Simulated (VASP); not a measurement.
Input of a VASP 6.6.1 run:

Contents of INCAR:

```
SYSTEM = MgSn2N2
PREC = Accurate
ENCUT = 600
EDIFF = 1E-6
ISMEAR = 0
SIGMA = 0.01
LREAL = .False.
LASPH = .True.
NELM = 120
ALGO = Normal
ISIF = 2
LWAVE = .False.
LCHARG = .True.
GGA = RP
LELF = .True.
LVHAR = .True.
NBANDS = 28
GGA_COMPAT = .False.
```

KPOINTS

```
regular mesh
0
Gamma
  3 3 2
  0 0 0
```

The input POSCAR:

```
MgSn2N2
1.0
    3.3419065914      0.0000000000      0.0000000000
    0.0000000000      3.3419065914      0.0000000000
    0.0000000000      0.0000000000      9.1032596446
Mg Sn N
1 2 2
Direct
    0.5000000000      0.5000000000      0.0000000000
    0.0000000000      0.0000000000      0.7197297456
    0.0000000000      0.0000000000      0.2802702544
    0.0000000000      0.5000000000      0.1375481442
    0.5000000000      0.0000000000      0.8624518558
```

Potentials or basis: VASP PAW PBE potentials, release 64 (Mg, Sn_d, N).

Command:

```console
$ cat potpaw_PBE.64/Mg/POTCAR potpaw_PBE.64/Sn_d/POTCAR potpaw_PBE.64/N/POTCAR > POTCAR
$ mpirun -np 1 vasp_std > vasp.out
```

(1) What does it give for the largest force?

(2) Estimate the pressure.

(3) Predict the band gap on the k mesh.

## Answers

(1) 0.062 eV/Å.

(2) 2.0 GPa.

(3) 1.14 eV (least direct gap 1.17 eV).

Caveat: the k points lie up to 0.63 Å⁻¹ apart; the PAW data sets were made with another functional, which shifts forces and pressure a little; spin-orbit coupling is left out, which moves the levels of the heavy elements.

Run time: the RPBE single point behind this (5 atoms in its input) took 37 s (wall time) on one MPI rank of Intel Xeon 8481C. The host was shared, so the time is rough.
